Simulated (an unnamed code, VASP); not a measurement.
# Si2C3: VASP beside the unnamed code

```
CELL_PARAMETERS angstrom
3.85600 0.00000 0.00000
-1.92800 3.33939 0.00000
0.00000 0.00000 6.15132
ATOMIC_POSITIONS crystal
Si 0.33333 0.66667 0.16483
Si 0.66667 0.33333 0.83517
C 0.33333 0.66667 0.58027
C 0.66667 0.33333 0.41973
C 0.00000 0.00000 0.00000
```

Change from the starting cell: species swapped into the Mg2Sb3 type (P-3m1, No. 164).

Alike in both runs: task relaxation of cell and atoms; functional PBE; k mesh 6 × 6 × 4; occupations gaussian, width 0.1 eV; no spin polarisation.

```csv
,VASP,unnamed code
version,VASP 6.6.1,unnamed code
potentials or method,"VASP PAW PBE potentials, release 64 (Si, C), cutoff 600 eV","scalar-relativistic, plane waves, PAW"
valence electrons in the cell,20,20
```

```csv
,VASP,unnamed code,unnamed code less VASP
"gap on the k mesh at the Fermi level, each at its own relaxed structure (eV)",none,none,-
relaxed volume (Å³/atom),11.01,8.78,-2.235
relaxed cell length with the largest relative difference (Å),9.319,6.870,-2.4489
```

A gap of «none» marks a metal or a gap that the smearing closes. One of these differences is far larger than is usual between the two programs; its cause wasn't traced.

Noted on VASP's run: the volume moved by over 15 %.

Cost of the runs:

|  | VASP | unnamed code |
| --- | --- | --- |
| wall time | not given | 138 s |
| run on | 1 core | 1 thread |
| processor | AMD EPYC 9R45 (Zen 5) | AMD EPYC (Zen 3) |
| launch command | `mpirun -np 1 vasp_std > vasp.out` | `dft run input.yaml --threads 1 --pin off --max-ram 2560MiB --backend cpu --events-out ev --progress --plain --runs-dir out` |

Each time is that of a single run on a host shared with other jobs, which can slow it. The unnamed code's time covers its whole relaxation, of 32 steps. The unnamed code was a development build. These times show the scale of the cost.
